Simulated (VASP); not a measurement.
# TaTlO2 (P6/mmm) in VASP: single point with PBE

Aim: the single point of TaTlO2 with PBE.

Program: VASP 6.6.1. These are calculated values, not measurements. Logs are shortened: lines on timing, memory, paths and dates and some standing lists are left out, and cuts for length are marked.

### Step 1. The cell of the first run

It takes space group P6/mmm (No. 191, hexagonal). The conventional cell has a = 3.669 Å, b = 3.669 Å, c = 6.216 Å, α = 90.00°, β = 90.00°, γ = 120.00°. Within 2.8 Å of Ta (site symmetry 6/mmm) lie 6 O at 2.12 Å. Within 4.1 Å of Tl (site symmetry 6/mmm) lie 2 Ta at 3.11 Å and 6 Tl at 3.67 Å and 12 O at 3.76 Å. O (site symmetry -6m2) has 3 Ta at 2.12 Å and 3 O at 2.12 Å within 2.8 Å.

The cell was generated, and may not be a known phase.

### Step 2. Single point, PBE

The input, INCAR:

```
SYSTEM = TaTlO2
ALGO = Normal
EDIFF = 1E-6
ENCUT = 700
GGA = PE
GGA_COMPAT = .False.
ISIF = 2
ISMEAR = 0
LASPH = .True.
LCHARG = .True.
LELF = .True.
LREAL = .False.
LVHAR = .True.
LWAVE = .False.
NBANDS = 27
NELM = 120
PREC = Accurate
SIGMA = 0.1
```

The input, KPOINTS:

```
k-points
0
Gamma
  12 12 8
  0 0 0
```

The input, POSCAR:

```
TaTlO2
1.0
    3.6693273808      0.0000000000      0.0000000000
   -1.8346636904      3.1777307266      0.0000000000
    0.0000000000      0.0000000000      6.2160640602
Ta Tl O
1 1 2
Direct
    0.0000000000      0.0000000000      0.5000000000
    0.0000000000      0.0000000000      0.0000000000
    0.3333333333      0.6666666667      0.5000000000
    0.6666666667      0.3333333333      0.5000000000
```

Potentials or basis: VASP PAW PBE potentials, release 64 (Ta_sv_GW, Tl_d, O).

Started as:

```
> cat potpaw_PBE.64/Ta_sv_GW/POTCAR potpaw_PBE.64/Tl_d/POTCAR potpaw_PBE.64/O/POTCAR > POTCAR
> mpirun -np 1 vasp_std > vasp.out
```

OUTCAR:

```text
SYSTEM = TaTlO2
   EDIFF = 1E-6
   ENCUT = 700
   GGA = PE
   ISIF = 2
   ISMEAR = 0
   LASPH = .True.
   LREAL = .False.
   NELM = 120
   PREC = Accurate

 ion  position               nearest neighbor table
   1  0.000  0.000  0.500-   3 2.12   4 2.12   4 2.12   3 2.12   4 2.12   3 2.12   2 3.11   2 3.11

   2  0.000  0.000  0.000-   1 3.11   1 3.11
   3  0.333  0.667  0.500-   1 2.12   1 2.12   1 2.12
   4  0.667  0.333  0.500-   1 2.12   1 2.12   1 2.12

  LATTYP: Found a hexagonal cell.
 ALAT       =     3.6693273808
 C/A-ratio  =     1.6940609041

  Lattice vectors:

 A1 = (   3.6693273808,   0.0000000000,   0.0000000000)
 A2 = (  -1.8346636904,   3.1777307266,   0.0000000000)
 A3 = (   0.0000000000,   0.0000000000,   6.2160640602)

Analysis of symmetry for initial positions (statically):
=====================================================================
 Subroutine PRICEL returns:
 Original cell was already a primitive cell.

 Routine SETGRP: Setting up the symmetry group for a
 hexagonal supercell.

 Subroutine GETGRP returns: Found 24 space group operations
 (whereof 24 operations were pure point group operations)
 out of a pool of 24 trial point group operations.

The static configuration has the point symmetry D_6h.

Analysis of symmetry for dynamics (positions and initial velocities):
=====================================================================
 Subroutine PRICEL returns:
 Original cell was already a primitive cell.

 Routine SETGRP: Setting up the symmetry group for a
 hexagonal supercell.

 Subroutine GETGRP returns: Found 24 space group operations
 (whereof 24 operations were pure point group operations)
 out of a pool of 24 trial point group operations.

The dynamic configuration has the point symmetry D_6h.

 Subroutine INISYM returns: Found 24 space group operations
 (whereof 24 operations are pure point group operations),
 and found     1 'primitive' translations

----------------------------------------------------------------------------------------

                                     Primitive cell

  volume of cell :      72.4801

  direct lattice vectors                    reciprocal lattice vectors
     3.669327381  0.000000000  0.000000000     0.272529512  0.157344987  0.000000000
    -1.834663690  3.177730727  0.000000000     0.000000000  0.314689974  0.000000000
[... 82 lines left out ...]
   ICHARG =      2    charge: 1-file 2-atom 10-const
   ISPIN  =      1    spin polarized calculation?
   LNONCOLLINEAR =      F non collinear calculations
   LSORBIT =      F    spin-orbit coupling
   LASPH  =      T    aspherical Exc in radial PAW
   ENCUT  =  700.0 eV  51.45 Ry    7.17 a.u.   7.92  7.92 13.41*2*pi/ulx,y,z
   NELM   =    120;   NELMIN=  2; NELMDL= -5     # of ELM steps
   EDIFF  = 0.1E-05   stopping-criterion for ELM
   LREAL  =      F    real-space projection
[... 7 lines left out ...]
   TEBEG  =    0.0;   TEEND  =   0.0 temperature during run
   PSTRESS=    0.0 pullay stress
   NELECT =      38.0000    total number of electrons
   NUPDOWN=      -1.0000    fix difference up-down
   EMIN   =  10.00;   EMAX   =-10.00  energy-range for DOS
   EFERMI =   0.00;   METHOD = LEGACY
   ISMEAR =     0;   SIGMA  =   0.10  broadening in eV -4-tet -1-fermi 0-gaus
   EFERMI_NEDOS =   21; number of points for ismear=-14 and -15
   IALGO  =     38    algorithm
   IMIX   =      4    mixing-type and parameters
     AMIX     =   0.40;   BMIX     =  1.00
     AMIX_MAG =   1.60;   BMIX_MAG =  1.00
  volume/ion in A,a.u.               =      18.12       122.28
  Fermi-wavevector in a.u.,A,eV,Ry     =   1.320068  2.494567 23.709239  1.742580
  Thomas-Fermi vector in A             =   2.449921
   LORBIT       =      0    0 simple, 1 ext, 2 COOP (PROOUT), +10 PAW based schemes
   GGA     = PE    functional components
   LHFCALC =     F    Hartree Fock is set to
   AEXX    =    0.0000 exact exchange contribution
   IVDW    =     0    specifies the selected vdW correction
   LEPSILON=     F    determine dielectric tensor
   LRPA    =     F    only Hartree local field effects (RPA)
 non-spin polarized calculation
 Gauss-broadening in eV      SIGMA  =   0.10
  energy-cutoff  :      700.00
  volume of cell :       72.48
 maximum number of plane-waves:      3072
 NGX is ok and might be reduce to    32

 number of electron      38.0000002 magnetization

 Free energy of the ion-electron system (eV)
  ---------------------------------------------------
  ext. energy  EPLUGINS =         0.00000000
  ---------------------------------------------------
  free energy    TOTEN  =       -31.19159078 eV

  energy without entropy =      -31.18359940  energy(sigma->0) =      -31.18759509

 E-fermi :   5.6968     XC(G=0): -10.3109

 val. band max:        5.6794274395   @ k =   0.3333   0.3333   0.2500
 cond. band min:       5.7093557032   @ k =   0.2500   0.0833   0.1250
 fundamental gap:      0.0299282638
 Fermi energy:         5.6968256976

 k-point     1 :       0.0000    0.0000    0.0000
  band No.  band energies     occupation
      1     -63.5915      2.00000
      2     -30.1042      2.00000
      3     -29.7789      2.00000
      4     -29.7789      2.00000
      5     -14.6652      2.00000
      6     -10.3789      2.00000
[... 709 lines left out ...]
     26      12.7151      0.00000
     27      13.9077      0.00000

 [... further k-points ...]

------------------------ aborting loop because EDIFF is reached ----------------------------------------

  FORCE on cell =-STRESS in cart. coord.  units (eV):
  Direction    XX          YY          ZZ          XY          YZ          ZX
  --------------------------------------------------------------------------------------
  -------------------------------------------------------------------------------------
  Total       -0.0459350     -0.0459350     -0.0855835      0.0000000      0.0000000      0.0000000
  in kB       -1.0153960     -1.0153960     -1.8918277      0.0000000      0.0000000      0.0000000
  external PRESSURE =      -1.3075399 kB  Pullay stress =       0.0000000 kB

 VOLUME and BASIS-vectors are now :
 -----------------------------------------------------------------------------
  energy-cutoff  :      700.00
  volume of cell :       72.48
      direct lattice vectors                 reciprocal lattice vectors
     3.669327381  0.000000000  0.000000000     0.272529512  0.157344987  0.000000000
    -1.834663690  3.177730727  0.000000000     0.000000000  0.314689974  0.000000000
     0.000000000  0.000000000  6.216064060     0.000000000  0.000000000  0.160873503

 POSITION                                       TOTAL-FORCE (eV/Angst)
 -----------------------------------------------------------------------------------
      0.00000      0.00000      3.10803        -0.000000      0.000000      0.000000
      0.00000      0.00000      0.00000        -0.000000      0.000000      0.000000
     -0.00000      2.11849      3.10803         0.000000     -0.000000      0.000000
      1.83466      1.05924      3.10803        -0.000000      0.000000     -0.000000
 -----------------------------------------------------------------------------------
    total drift:                                0.000000      0.000000     -0.000000

  FREE ENERGIE OF THE ION-ELECTRON SYSTEM (eV)
  ---------------------------------------------------
  free  energy   TOTEN  =       -31.1915907769 eV

  energy  without entropy=      -31.1835993958  energy(sigma->0) =      -31.18759509
```

stdout:

```text
POSCAR found type information on POSCAR TaTlO
 POSCAR found :  3 types and       4 ions
 scaLAPACK will be used
 LDA part: xc-table for (Slater+PW92), standard interpolation
 POSCAR, INCAR and KPOINTS ok, starting setup
 FFT: planning ... GRIDC
 FFT: planning ... GRID_SOFT
 FFT: planning ... GRID
 WAVECAR not read
 entering main loop
```

It took 4 min on 1 thread of AMD EPYC 9R45 (Zen 5), shared host; peak memory 0.43 GiB.

Results:

```
Free energy            : -31.1916 eV
Pressure               : -0.1 GPa
Band gap on the k mesh : zero (bands 19 and 20 overlap by 1.61 eV)
```

Caveat: spin-orbit coupling is left out, which moves the levels of the heavy elements.

The gap in the log of VASP goes by the Fermi energy; the results here count the filled bands.